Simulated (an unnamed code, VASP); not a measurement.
# Ag in VASP and in the unnamed code

```xyz
1
Lattice="0.0204 2.0533 2.0533 2.0533 0.0204 2.0533 2.0533 2.0533 0.0204" Properties=species:S:1:pos:R:3 pbc="T T T"
Ag    0.0000    0.0000    0.0000
```

Change from the starting cell: equal xy, yz and zx shear strains of +1 %, PAW files.

Alike in both runs: task electric field gradients; functional LDA; k mesh 15 × 15 × 15; occupations fermi-dirac, width 0.05 eV; no spin polarisation.

|  | VASP | unnamed code |
| --- | --- | --- |
| version | VASP 6.6.1 | unnamed code |
| potentials or method | VASP PAW LDA potentials, release 64 (Ag) | PAW with the unnamed code's default frozen-core files, scalar-relativistic |
| plane-wave cutoff (eV) | 520 | 420 |
| valence electrons in the cell | 11 | 19 |

|  | VASP | unnamed code | unnamed code less VASP |
| --- | --- | --- | --- |
| pressure (GPa) | -7.3 | -7.4 | -0.16 |
| traceless stress, the component that is largest in VASP (GPa) | -0.20 | -0.20 | 0.000 |
| size of Vzz on the site where it differs most (V/Å²) | 0.3 | 1.5 | +1.19 |

LDA's correlation is that of Perdew and Zunger in VASP and of Perdew and Wang (1992) in the unnamed code. VASP's potentials hold 11 valence electrons a cell and the unnamed code's 19, so a difference there can come from the potentials and not from the codes.

How long it took:

- unnamed code: 4 s of wall time on 1 thread of an Arm Neoverse V2, started by `dft run input.yaml --threads 1 --pin off --max-ram 3072MiB --backend cpu --events-out ev --progress --plain --runs-dir out`.

Each run was timed once on a host shared with other jobs, which can slow it. A run may also have computed things that aren't shown. The unnamed code was a development build. These times show the scale of the cost.
